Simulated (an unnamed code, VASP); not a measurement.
**One calculation of Al2O3, two programs**

```
CELL_PARAMETERS angstrom
4.35772 0.00000 0.00000
0.00000 4.35772 0.00000
0.00000 0.00000 3.66679
ATOMIC_POSITIONS crystal
Al 0.00000 0.00000 0.50000
Al 0.50000 0.50000 0.00000
O 0.00000 0.00000 0.00000
O 0.00000 0.50000 0.47594
O 0.50000 0.00000 0.52406
```

Alike in both runs: task relaxation of cell and atoms; functional PBE; k mesh 4 × 4 × 6; occupations gaussian, width 0.1 eV; no spin polarisation.

|  | VASP | unnamed code |
| --- | --- | --- |
| version | VASP 6.6.1 | unnamed code |
| potentials or method | VASP PAW PBE potentials, release 64 (Al, O), cutoff 600 eV | scalar-relativistic, plane waves, PAW |
| valence electrons in the cell | 24 | 24 |

The unnamed code gave:

- gap on the k mesh at the Fermi level, each at its own relaxed structure (eV): 2.10
- relaxed volume (Å³/atom): 9.80
- relaxed cell length with the largest relative difference (Å): 6.252

Task: What did VASP give for the same quantities?

Result: gap on the k mesh at the Fermi level, each at its own relaxed structure (eV): 1.73; relaxed volume (Å³/atom): 9.31; relaxed cell length with the largest relative difference (Å): 5.552.

One of these differences is far larger than is usual between the two programs; its cause wasn't traced.

Noted on VASP's run: the volume moved by over 15 %.

Cost of the runs:

|  | VASP | unnamed code |
| --- | --- | --- |
| wall time | not given | 182 s |
| run on | 1 core | 1 thread |
| processor | Intel Xeon 8259CL | Intel Xeon at 2.5 GHz (Skylake/Cascade Lake) |
| launch command | `mpirun -np 1 vasp_std > vasp.out` | `dft run input.yaml --threads 1 --pin off --max-ram 2560MiB --backend cpu --events-out ev --progress --plain --runs-dir out` |

Each time is that of a single run on a shared host, so it is rough. The unnamed code's time covers its whole relaxation, of 33 steps. The unnamed code was a development build.
